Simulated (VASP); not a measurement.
# LiSi3N2 in VASP: a series of runs

The runs below take LiSi3N2 through single point, with PBE.

Program: VASP 6.6.1. These are calculated values, not measurements. Logs are shortened: lines on timing, memory, paths and dates and some standing lists are left out, and cuts for length are marked.

### 1 The cell of the first run

The structure is monoclinic, space group C2/m (No. 12). Conventional cell: a = 12.904 Å, b = 4.976 Å, c = 2.716 Å, α = 90.00°, β = 90.45°, γ = 90.00°. Within 3.3 Å of Li (site symmetry 2/m) lie 2 Si at 2.49 Å and 2 Li at 2.72 Å and 8 N at 3.07 Å. Within 2.3 Å of Si (site symmetry m) lie 1 N at 1.77 Å. Within 2.5 Å of Si (site symmetry 2/m) lie 4 N at 1.80 to 1.81 Å and 2 Li at 2.49 Å. Within 2.4 Å of N (site symmetry m) lie 3 Si at 1.77 to 1.81 Å and 1 N at 2.38 Å.

The cell was generated, and may not be a known phase.

### 2 Single point, PBE

Input file INCAR:

```
PREC = Accurate
ENCUT = 520
EDIFF = 1E-7
ISMEAR = 0
SIGMA = 0.1
LREAL = False
LASPH = True
NELM = 60
ALGO = Normal
ISIF = 2
LWAVE = False
LCHARG = False
GGA = PE
NBANDS = 22
```

Input file KPOINTS:

```
Automatic mesh
0
Gamma
  4 4 6
```

Input file POSCAR:

```
LiSi3N2
1.0
    6.4070545893     -2.4882206386      0.7597694076
    6.4070545893      2.4882206386      0.7597694076
   -0.3411130541      0.0000000000      2.6949423706
Li Si N
1 3 2
Direct
    0.0000000000      0.0000000000      0.0000000000
    0.2708100247      0.2708100247      0.4939718434
    0.5000000000      0.5000000000      0.0000000000
    0.7291899753      0.7291899753      0.5060281566
    0.4078814453      0.4078814453      0.4963219976
    0.5921185547      0.5921185547      0.5036780024
```

Potentials or basis: VASP PAW PBE potentials, release 64 (Li_sv, Si, N).

On the command line:

```console
cat potpaw_PBE.64/Li_sv/POTCAR potpaw_PBE.64/Si/POTCAR potpaw_PBE.64/N/POTCAR > POTCAR
mpirun -np 1 vasp_std > vasp.out
```

OUTCAR:

```text
PREC = Accurate
   ENCUT = 520
   EDIFF = 1E-7
   ISMEAR = 0
   LREAL = False
   LASPH = True
   NELM = 60
   ISIF = 2
   GGA = PE

 ion  position               nearest neighbor table
   1  0.000  0.000  0.000-   3 2.49   3 2.49
   2  0.271  0.271  0.494-   5 1.77   4 2.55   4 2.55
   3  0.500  0.500  0.000-   5 1.80   6 1.80   6 1.81   5 1.81   1 2.49   1 2.49
   4  0.729  0.729  0.506-   6 1.77   2 2.55   2 2.55
   5  0.408  0.408  0.496-   2 1.77   3 1.80   3 1.81
   6  0.592  0.592  0.504-   4 1.77   3 1.80   3 1.81

  LATTYP: Found a base centered monoclinic cell.
 ALAT       =    12.9038905859
 B/A-ratio  =     0.3856543299
 C/A-ratio  =     0.2105136283
 COS(beta)  =    -0.0078735825

  Lattice vectors:

 A1 = (   6.4070545893,  -2.4882206386,   0.7597694076)
 A2 = (   6.4070545893,   2.4882206386,   0.7597694076)
 A3 = (  -0.3411130541,   0.0000000000,   2.6949423706)

Analysis of symmetry for initial positions (statically):
=====================================================================
 Subroutine PRICEL returns:
 Original cell was already a primitive cell.

 Routine SETGRP: Setting up the symmetry group for a
 base centered monoclinic supercell.

 Subroutine GETGRP returns: Found  4 space group operations
 (whereof  4 operations were pure point group operations)
 out of a pool of  4 trial point group operations.

The static configuration has the point symmetry C_2h.

Analysis of symmetry for dynamics (positions and initial velocities):
=====================================================================
 Subroutine PRICEL returns:
 Original cell was already a primitive cell.

 Routine SETGRP: Setting up the symmetry group for a
 base centered monoclinic supercell.

 Subroutine GETGRP returns: Found  4 space group operations
 (whereof  4 operations were pure point group operations)
 out of a pool of  4 trial point group operations.

The dynamic configuration has the point symmetry C_2h.

 Subroutine INISYM returns: Found  4 space group operations
 (whereof  4 operations are pure point group operations),
 and found     1 'primitive' translations

----------------------------------------------------------------------------------------

                                     Primitive cell

[... 98 lines left out ...]
   EDIFF  = 0.1E-06   stopping-criterion for ELM
   LREAL  =      F    real-space projection
   EDIFFG = 0.1E-05   stopping-criterion for IOM
   NSW    =      0    number of steps for IOM
   IBRION =     -1    ionic relax: 0-MD 1-quasi-New 2-CG
   NFREE  =      0    steps in history (QN), initial steepest desc. (CG)
   ISIF   =      2    stress and relaxation
   ISYM   =      2    0-nonsym 1-usesym 2-fastsym
   POTIM  = 0.5000    time-step for ionic-motion
   TEBEG  =    0.0;   TEEND  =   0.0 temperature during run
   PSTRESS=    0.0 pullay stress
   NELECT =      25.0000    total number of electrons
   NUPDOWN=      -1.0000    fix difference up-down
   EMIN   =  10.00;   EMAX   =-10.00  energy-range for DOS
   EFERMI =   0.00;   METHOD = LEGACY
   ISMEAR =     0;   SIGMA  =   0.10  broadening in eV -4-tet -1-fermi 0-gaus
   EFERMI_NEDOS =   21; number of points for ismear=-14 and -15
   IALGO  =     38    algorithm
   IMIX   =      4    mixing-type and parameters
     AMIX     =   0.40;   BMIX     =  1.00
     AMIX_MAG =   1.60;   BMIX_MAG =  1.00
  volume/ion in A,a.u.               =      14.54        98.09
  Fermi-wavevector in a.u.,A,eV,Ry     =   1.079417  2.039802 15.852701  1.165141
  Thomas-Fermi vector in A             =   2.215381
   LORBIT       =      0    0 simple, 1 ext, 2 COOP (PROOUT), +10 PAW based schemes
   GGA     = PE    functional components
   LHFCALC =     F    Hartree Fock is set to
   AEXX    =    0.0000 exact exchange contribution
   IVDW    =     0    specifies the selected vdW correction
   LEPSILON=     F    determine dielectric tensor
   LRPA    =     F    only Hartree local field effects (RPA)
 non-spin polarized calculation
 Gauss-broadening in eV      SIGMA  =   0.10
  energy-cutoff  :      520.00
  volume of cell :       87.22
 maximum number of plane-waves:      2374
 NGX is ok and might be reduce to    54

 number of electron      24.9999998 magnetization

 Free energy of the ion-electron system (eV)
  ---------------------------------------------------
  ext. energy  EPLUGINS =         0.00000000
  ---------------------------------------------------
  free energy    TOTEN  =       -34.87208903 eV

  energy without entropy =      -34.85850820  energy(sigma->0) =      -34.86529861

 E-fermi :   5.5462     XC(G=0):  -9.5347

 val. band max:        5.5360753590   @ k =   0.2500   0.2500   0.5000
 cond. band min:       5.5768262962   @ k =   0.2500  -0.0000   0.0000
 fundamental gap:      0.0407509373
 Fermi energy:         5.5461934290

 k-point     1 :       0.0000    0.0000    0.0000
  band No.  band energies     occupation
      1     -42.3023      2.00000
      2     -12.5710      2.00000
      3     -10.4144      2.00000
      4      -5.6200      2.00000
      5      -0.9440      2.00000
      6      -0.8474      2.00000
[... 589 lines left out ...]
     21      13.1026      0.00000
     22      13.5307      0.00000

 [... further k-points ...]

------------------------ aborting loop because EDIFF is reached ----------------------------------------

  FORCE on cell =-STRESS in cart. coord.  units (eV):
  Direction    XX          YY          ZZ          XY          YZ          ZX
  --------------------------------------------------------------------------------------
  -------------------------------------------------------------------------------------
  Total       -0.0244262     -0.0896640      0.0244925      0.0000000      0.0000000      0.0331651
  in kB       -0.4487134     -1.6471437      0.4499324      0.0000000      0.0000000      0.6092496
  external PRESSURE =      -0.5486416 kB  Pullay stress =       0.0000000 kB

 VOLUME and BASIS-vectors are now :
 -----------------------------------------------------------------------------
  energy-cutoff  :      520.00
  volume of cell :       87.22
      direct lattice vectors                 reciprocal lattice vectors
     6.407054589 -2.488220639  0.759769408     0.076884958 -0.200946810  0.009731734
     6.407054589  2.488220639  0.759769408     0.076884958  0.200946810  0.009731734
    -0.341113054  0.000000000  2.694942371    -0.043351457  0.000000000  0.365578226

 POSITION                                       TOTAL-FORCE (eV/Angst)
 -----------------------------------------------------------------------------------
      0.00000      0.00000      0.00000        -0.000000     -0.000000     -0.000000
      3.30169      0.00000      1.74273         0.002915     -0.000000      0.003405
      6.40705      0.00000      0.75977        -0.000000      0.000000     -0.000000
      9.17131      0.00000      2.47175        -0.002915     -0.000000     -0.003405
      5.05734      0.00000      1.95735        -0.005051     -0.000000      0.006447
      7.41566      0.00000      2.25713         0.005051     -0.000000     -0.006447
 -----------------------------------------------------------------------------------
    total drift:                               -0.000000     -0.000000      0.000000

  FREE ENERGIE OF THE ION-ELECTRON SYSTEM (eV)
  ---------------------------------------------------
  free  energy   TOTEN  =       -34.8720890325 eV

  energy  without entropy=      -34.8585081951  energy(sigma->0) =      -34.86529861
```

OSZICAR:

```text
N       E                     dE             d eps       ncg     rms          rms(c)
DAV:   1     0.940060122325E+02    0.94006E+02   -0.10136E+04  1496   0.995E+02
DAV:   2    -0.294233492263E+02   -0.12343E+03   -0.11818E+03  1974   0.202E+02
DAV:   3    -0.385982423416E+02   -0.91749E+01   -0.90676E+01  2106   0.540E+01
DAV:   4    -0.389857900511E+02   -0.38755E+00   -0.38466E+00  2516   0.948E+00
DAV:   5    -0.389896623452E+02   -0.38723E-02   -0.38710E-02  1946   0.944E-01    0.136E+01
DAV:   6    -0.348799183236E+02    0.41097E+01   -0.14636E+01  1782   0.224E+01    0.677E+00
DAV:   7    -0.349141231342E+02   -0.34205E-01   -0.15135E+00  1936   0.700E+00    0.336E+00
DAV:   8    -0.348766073951E+02    0.37516E-01   -0.21412E-01  2008   0.227E+00    0.121E+00
DAV:   9    -0.348716234118E+02    0.49840E-02   -0.34883E-02  2110   0.109E+00    0.281E-01
DAV:  10    -0.348719403267E+02   -0.31691E-03   -0.58553E-03  1778   0.399E-01    0.123E-01
DAV:  11    -0.348720467318E+02   -0.10641E-03   -0.46483E-04  1988   0.127E-01    0.683E-02
DAV:  12    -0.348720823959E+02   -0.35664E-04   -0.11318E-04  1884   0.644E-02    0.319E-02
DAV:  13    -0.348720877351E+02   -0.53392E-05   -0.27792E-05  1748   0.321E-02    0.658E-03
DAV:  14    -0.348720892212E+02   -0.14860E-05   -0.77879E-06  1926   0.150E-02    0.480E-03
DAV:  15    -0.348720890334E+02    0.18778E-06   -0.98549E-07  1992   0.554E-03    0.147E-03
DAV:  16    -0.348720890325E+02    0.88630E-09   -0.16054E-07  1532   0.223E-03
   1 F= -.34872089E+02 E0= -.34865299E+02  d E =-.135808E-01
```

stdout:

```text
POSCAR found type information on POSCAR LiSiN
 POSCAR found :  3 types and       6 ions
 scaLAPACK will be used
 LDA part: xc-table for (Slater+PW92), standard interpolation
 POSCAR, INCAR and KPOINTS ok, starting setup
 FFT: planning ... GRIDC
 FFT: planning ... GRID_SOFT
 FFT: planning ... GRID
 WAVECAR not read
 entering main loop
```

It took 42 s on 1 thread of Intel Xeon 6975P-C (Granite Rapids), shared host; peak memory 0.25 GiB.

Results:

```yaml
Free_energy: -34.8721 eV
Largest_force: 0.008 eV/Å
Band_gap_on_the_k_mesh: zero (an odd number of electrons rules out a gap without spin polarisation)
```

Forces in eV/Å, atoms in the order of the input:
```
Li   0.000  0.000  0.000
Si   0.003  0.000  0.003
Si   0.000  0.000  0.000
Si  -0.003  0.000 -0.003
N   -0.005  0.000  0.006
N    0.005  0.000 -0.006
```

Levels at points of the mesh, in eV from the Fermi level:
```tsv
k point	band 10	band 11	band 12	band 13	band 14	band 15	band 16	band 17
(0.00, 0.00, 0.00)	-3.02	-2.16	-1.51	-0.53	1.72	1.97	3.71	6.32
(0.50, 0.00, 0.00)	-3.28	-2.17	0.36	1.12	2.07	2.83	3.44	3.46
(0.50, 0.50, 0.00)	-3.38	-3.28	-2.18	-1.11	2.42	3.00	3.54	5.27
(0.00, 0.00, 0.50)	-3.58	-3.02	-0.19	0.05	0.35	0.73	1.98	2.42
(0.50, 0.00, 0.50)	-2.86	-2.31	-1.89	-1.43	0.05	2.17	2.74	4.55
(0.50, 0.50, 0.50)	-2.24	-2.14	-0.79	-0.44	-0.25	0.32	2.29	3.24
```

Caveat: the k points lie up to 0.39 Å⁻¹ apart, too coarse for converged energies and pressures of a metal; the cutoff is under 1.25 times the usual one of these potentials, so pressure, stress and relaxed cells hold a basis-set (Pulay) error; an odd number of electrons without spin polarisation forces a metal; a magnetic or distorted state may lie lower.

### 3 Single point, PBE

This run uses another cell than the first one, of 14.66 Å³/atom.

Input file INCAR:

```
SYSTEM = LiSi3N2
PREC     = Accurate       ! precision mode
ENCUT    = 520            ! plane-wave cutoff, eV
EDIFF    = 1E-7           ! SCF threshold, eV
ISMEAR   = 0              ! smearing method
SIGMA    = 0.1            ! smearing width, eV
LREAL    = .FALSE.        ! projectors in reciprocal space
LASPH    = .TRUE.         ! aspherical terms in the spheres
NELM     = 100            ! most SCF steps
ALGO     = Normal         ! electronic algorithm
ISIF     = 2              ! what is computed and relaxed
LWAVE    = .FALSE.        ! write WAVECAR
LCHARG   = .FALSE.        ! write CHGCAR
GGA      = PE             ! functional
NBANDS   = 22             ! bands
```

Input file KPOINTS:

```
Automatic mesh
0
G
  8 8 14
  0 0 0
```

Input file POSCAR:

```
LiSi3N2
1.0
    6.4436233104     -2.5285638898      0.0256871501
    6.4436233104      2.5285638898      0.0256871501
   -0.0105459102      0.0000000000      2.6985399728
Li Si N
1 3 2
Direct
    0.0000000000      0.0000000000      0.0000000000
    0.2703747599      0.2703747599      0.4999737325
    0.5000000000      0.5000000000      0.0000000000
    0.7296252401      0.7296252401      0.5000262675
    0.4077607141      0.4077607141      0.5000147585
    0.5922392859      0.5922392859      0.4999852415
```

Potentials or basis: VASP PAW PBE potentials, release 64 (Li_sv, Si, N).

On the command line:

```console
cat potpaw_PBE.64/Li_sv/POTCAR potpaw_PBE.64/Si/POTCAR potpaw_PBE.64/N/POTCAR > POTCAR
mpirun -np 1 vasp_std > vasp.out
```

OUTCAR:

```text
SYSTEM = LiSi3N2
   PREC = Accurate
   ENCUT = 520
   EDIFF = 1E-7
   ISMEAR = 0
   LREAL = .FALSE.
   LASPH = .TRUE.
   NELM = 100
   ISIF = 2
   GGA = PE

 ion  position               nearest neighbor table
   1  0.000  0.000  0.000-   3 2.53   3 2.53
   2  0.270  0.270  0.500-   5 1.77   4 2.58   4 2.58
   3  0.500  0.500  0.000-   5 1.80   6 1.80   6 1.80   5 1.80   1 2.53   1 2.53
   4  0.730  0.730  0.500-   6 1.77   2 2.58   2 2.58
   5  0.408  0.408  0.500-   2 1.77   3 1.80   3 1.80
   6  0.592  0.592  0.500-   4 1.77   3 1.80   3 1.80

  LATTYP: Found a base centered monoclinic cell.
 ALAT       =    12.8873490208
 B/A-ratio  =     0.3924102445
 C/A-ratio  =     0.2093960965
 COS(beta)  =    -0.0000784379

  Lattice vectors:

 A1 = (  -6.4436233104,   2.5285638898,  -0.0256871501)
 A2 = (  -6.4436233104,  -2.5285638898,  -0.0256871501)
 A3 = (  -0.0105459102,   0.0000000000,   2.6985399728)

Analysis of symmetry for initial positions (statically):
=====================================================================
 Subroutine PRICEL returns:
 Original cell was already a primitive cell.

 Routine SETGRP: Setting up the symmetry group for a
 base centered monoclinic supercell.

 Subroutine GETGRP returns: Found  4 space group operations
 (whereof  4 operations were pure point group operations)
 out of a pool of  4 trial point group operations.

The static configuration has the point symmetry C_2h.

Analysis of symmetry for dynamics (positions and initial velocities):
=====================================================================
 Subroutine PRICEL returns:
 Original cell was already a primitive cell.

 Routine SETGRP: Setting up the symmetry group for a
 base centered monoclinic supercell.

 Subroutine GETGRP returns: Found  4 space group operations
 (whereof  4 operations were pure point group operations)
[... 131 lines left out ...]
  volume/ion in A,a.u.               =      14.66        98.90
  Fermi-wavevector in a.u.,A,eV,Ry     =   1.076461  2.034216 15.765997  1.158768
  Thomas-Fermi vector in A             =   2.212346
   LORBIT       =      0    0 simple, 1 ext, 2 COOP (PROOUT), +10 PAW based schemes
   GGA     = PE    functional components
   LHFCALC =     F    Hartree Fock is set to
   AEXX    =    0.0000 exact exchange contribution
   IVDW    =     0    specifies the selected vdW correction
   LEPSILON=     F    determine dielectric tensor
   LRPA    =     F    only Hartree local field effects (RPA)
 non-spin polarized calculation
 Gauss-broadening in eV      SIGMA  =   0.10
  energy-cutoff  :      520.00
  volume of cell :       87.94
 maximum number of plane-waves:      2392
 NGX is ok and might be reduce to    54

 number of electron      24.9999999 magnetization

 Free energy of the ion-electron system (eV)
  ---------------------------------------------------
  ext. energy  EPLUGINS =         0.00000000
  ---------------------------------------------------
  free energy    TOTEN  =       -34.83019491 eV

  energy without entropy =      -34.81991583  energy(sigma->0) =      -34.82505537

 E-fermi :   5.6690     XC(G=0):  -9.5081

 val. band max:        5.6558768182   @ k =   0.3750   0.1250   0.0714
 cond. band min:       5.6724169245   @ k =  -0.2500   0.3750   0.2143
 fundamental gap:      0.0165401063
 Fermi energy:         5.6689878875

 k-point     1 :       0.0000    0.0000    0.0000
  band No.  band energies     occupation
      1     -42.2450      2.00000
      2     -12.6755      2.00000
      3     -10.5038      2.00000
      4      -5.6975      2.00000
      5      -1.0460      2.00000
      6      -1.0200      2.00000
[... 589 lines left out ...]
     21      13.8792      0.00000
     22      14.3565      0.00000

 [... further k-points ...]

------------------------ aborting loop because EDIFF is reached ----------------------------------------

  FORCE on cell =-STRESS in cart. coord.  units (eV):
  Direction    XX          YY          ZZ          XY          YZ          ZX
  --------------------------------------------------------------------------------------
  -------------------------------------------------------------------------------------
  Total       -0.0622673     -0.0632326     -0.0150156      0.0000000      0.0000000     -0.0027211
  in kB       -1.1344904     -1.1520778     -0.2735794      0.0000000      0.0000000     -0.0495782
  external PRESSURE =      -0.8533825 kB  Pullay stress =       0.0000000 kB

 VOLUME and BASIS-vectors are now :
 -----------------------------------------------------------------------------
  energy-cutoff  :      520.00
  volume of cell :       87.94
      direct lattice vectors                 reciprocal lattice vectors
     6.443623310 -2.528563890  0.025687150     0.077594885 -0.197740703  0.000303241
     6.443623310  2.528563890  0.025687150     0.077594885  0.197740703  0.000303241
    -0.010545910  0.000000000  2.698539973    -0.001477237  0.000000000  0.370564984

 POSITION                                       TOTAL-FORCE (eV/Angst)
 -----------------------------------------------------------------------------------
      0.00000      0.00000      0.00000         0.000000      0.000000      0.000000
      3.47911      0.00000      1.36309         0.004085      0.000000      0.000572
      6.44362      0.00000      0.02569         0.000000      0.000000      0.000000
      9.39759      0.00000      1.38682        -0.004085      0.000000     -0.000572
      5.24964      0.00000      1.37026        -0.000326      0.000000     -0.000072
      7.62706      0.00000      1.37966         0.000326      0.000000      0.000072
 -----------------------------------------------------------------------------------
    total drift:                                0.000000      0.000000     -0.000000

  FREE ENERGIE OF THE ION-ELECTRON SYSTEM (eV)
  ---------------------------------------------------
  free  energy   TOTEN  =       -34.8301949053 eV

  energy  without entropy=      -34.8199158256  energy(sigma->0) =      -34.82505537
```

Wall time 4.5 min (1 thread of Intel Xeon 6975P-C (Granite Rapids), shared host); peak memory 0.52 GiB.

Results:

- Free energy: -34.8302 eV
- Largest force: 0.004 eV/Å
- Band gap on the k mesh: zero (an odd number of electrons rules out a gap without spin polarisation)

Forces in eV/Å, atoms in the order of the input:
```
Li   0.000  0.000  0.000
Si   0.004  0.000  0.001
Si   0.000  0.000  0.000
Si  -0.004  0.000 -0.001
N    0.000  0.000  0.000
N    0.000  0.000  0.000
```

Caveat: the cutoff is under 1.25 times the usual one of these potentials, so pressure, stress and relaxed cells hold a basis-set (Pulay) error; an odd number of electrons without spin polarisation forces a metal; a magnetic or distorted state may lie lower.

The gap in the log of VASP goes by the Fermi energy; the results here count the filled bands.